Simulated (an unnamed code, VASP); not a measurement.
**One calculation of Ge12Sb8Te23Se, two programs**

```
Ge Sb Se Te
1.0
    -2.64222    6.09615    8.15466
    -2.64222   -6.09615    8.15466
    10.91821    0.00000    8.15466
Ge Sb Se Te
12 8 1 23
Cartesian
  -1.1662 -3.2660 10.8628
  -1.1287 2.9097 10.8055
  5.9148 -0.1301 10.7889
  3.2882 -0.1446 18.9318
  -1.3171 -0.0944 4.1310
  -3.8743 -0.1011 12.2927
  2.5260 -3.1471 12.1894
  2.5512 2.9589 12.2388
  2.8237 -0.1124 5.4608
  0.2207 -0.1162 13.5327
  6.5648 -3.2119 13.7755
  6.5931 2.8977 13.7267
  -1.5672 -0.0631 17.9642
  1.3930 -0.1638 9.6246
  5.3069 2.9285 17.9351
  5.3297 -3.1795 17.8450
  -0.2380 2.9003 6.9660
  -0.1986 -3.2188 6.9481
  4.0744 -0.1897 15.0233
  6.8087 -0.2004 6.8206
  1.4232 0.2117 2.9761
  -1.2299 0.1226 10.9017
  5.3898 -2.9069 11.0417
  5.4183 3.1815 10.9761
  -1.1520 3.2118 3.9519
  -1.2410 -2.8677 4.0150
  2.9727 0.1821 12.1175
  5.5363 0.1872 3.9479
  0.2548 0.0635 6.6747
  -2.3172 0.0491 14.8079
  4.0037 -3.0439 14.9660
  4.0817 3.0507 14.9303
  -2.7588 3.1587 8.1731
  -2.7235 -2.9669 8.1633
  1.5801 0.1608 16.2165
  4.2437 0.1738 8.0695
  0.0797 -2.9231 13.4259
  0.0695 3.1703 13.4055
  7.0780 0.1117 13.4066
  4.4270 0.0948 21.5823
  1.7499 -3.0169 9.3144
  1.4931 3.1631 9.4494
  8.4695 0.0491 9.4172
  5.7872 0.0576 17.6102
```

Alike in both runs: functional PBE; k mesh 1 × 1 × 1; occupations gaussian, width 0.05 eV; collinear spin.

The unnamed code relaxed the structure, and its values are those at the end. VASP's run is a single point on that final structure, the one shown.

```csv
,VASP,unnamed code
version,VASP 6.6.1,unnamed code
potentials or method,"VASP PAW PBE potentials, release 64 (Ge_d, Sb, Se, Te)","scalar-relativistic, plane waves, PAW"
plane-wave cutoff (eV),410,420
valence electrons in the cell,352,672
```

|  | VASP | unnamed code | unnamed code less VASP |
| --- | --- | --- | --- |
| rms of the force components (eV/Å) | 0.014 | 0.009 | -0.0057 |
| net moment per atom (μB) | 0.00 | 0.00 | 0.000 |

VASP's potentials hold 352 valence electrons a cell and the unnamed code's 672, so a difference there can come from the potentials and not from the codes. The unnamed code's warnings: seeded moment not kept.

Spin-orbit coupling is off throughout.

Cost of the runs:

|  | unnamed code | VASP |
| --- | --- | --- |
| wall time | 168 s | not given |
| run on | 8 threads | 1 core |
| processor | Arm Neoverse V1 | Intel Xeon 8259CL |
| launch command | `dft run input.yaml --threads 8 --pin off --max-ram 16384MiB --backend cpu --events-out ev --progress --plain --runs-dir out` | `mpirun -np 1 vasp_gam > vasp.out` |

Each time is that of a single run on a host shared with other jobs, which can slow it. The unnamed code's time covers its whole relaxation, of 13 steps. The unnamed code was a development build. These times show the scale of the cost.
